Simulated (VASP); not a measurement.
A run of VASP 6.6.1:

Contents of INCAR:

```
SYSTEM = Al16Ru15
ALGO     = Normal         ! electronic algorithm
EDIFF    = 1E-7           ! SCF threshold, eV
ENCUT    = 520            ! plane-wave cutoff, eV
GGA      = PE             ! functional
ISIF     = 2              ! what is computed and relaxed
ISMEAR   = 1              ! smearing method
LASPH    = .TRUE.         ! aspherical terms in the spheres
LCHARG   = .FALSE.        ! write CHGCAR
LREAL    = Auto         
LUSENCCL = .FALSE.      
LWAVE    = .FALSE.        ! write WAVECAR
NBANDS   = 150            ! bands
NELM     = 100            ! most SCF steps
PREC     = Accurate       ! precision mode
SIGMA    = 0.1            ! smearing width, eV
```

KPOINTS

```
k-points
0
G
  4 4 4
  0 0 0
```

File POSCAR:

```
Al16Ru15
1.0
    0.0000000000      6.0068828200      6.0068828200
    6.0068828200      0.0000000000      6.0068828200
    6.0068828200      6.0068828200      0.0000000000
Al Ru
16 15
Direct
    0.0030434200      0.0046701400     -0.0174012800
    0.2495478900      0.2510664100      0.2179293400
    0.0028128200      0.0044213500      0.5094872700
    0.2495391900      0.2510736600      0.7814529400
    0.0012007000      0.4994151000     -0.0005089300
    0.2593481000      0.7343280200      0.2528881500
   -0.0322915200      0.5329039400      0.4992441000
    0.2395539200      0.7678726500      0.7460045900
    0.4977609400      0.0028537100     -0.0005178100
    0.7327339400      0.2610666900      0.2528181900
    0.5311321800     -0.0305176300      0.4992300400
    0.7662795300      0.2412733900      0.7459500800
    0.4961914200      0.4978017400      0.0161148100
    0.7494847100      0.7511302800      0.2513308800
    0.4959442400      0.4975712000      0.4896903300
    0.7494726500      0.7511429600      0.7476156700
    0.1129475700      0.1146306100      0.1361569000
    0.2493456300      0.2512537200      0.4999316100
    0.3859847000      0.3876667600      0.8631195400
    0.1234544900      0.6216866700      0.1287831800
    0.3755351000      0.8805181800      0.3733408500
    0.1232747000      0.6216661500      0.6256037800
    0.3756893500      0.8805349700      0.8699357900
    0.6200914800      0.1250794200      0.1287845100
    0.8789237900      0.3771586900      0.3733102000
    0.6200749000      0.1249250500      0.6255471400
    0.8789434700      0.3773392800      0.8699349800
    0.6251887300      0.6268797900      0.1238163700
    0.8859878400      0.8877318200      0.3629490800
    0.6128817900      0.6146278000      0.6360537200
    0.8737409500      0.8754319800      0.8752646700
```

Potentials or basis: VASP PAW PBE potentials, release 64 (Al, Ru_pv).

Run with:

```sh
$ cat potpaw_PBE.64/Al/POTCAR potpaw_PBE.64/Ru_pv/POTCAR > POTCAR
$ mpirun -np 1 vasp_std > vasp.out
```

Hardware: 1 × NVIDIA H100 80GB with 1 thread of AMD EPYC 7R13 Processor (Zen 3) (shared host).

Estimate the wall time of this run.

Wall time 19 min on 1 × NVIDIA H100 80GB with 1 thread of AMD EPYC 7R13 Processor (Zen 3), with other jobs on the host, peak memory 2.5 GiB. Counts: scf iterations 22, k points 36.
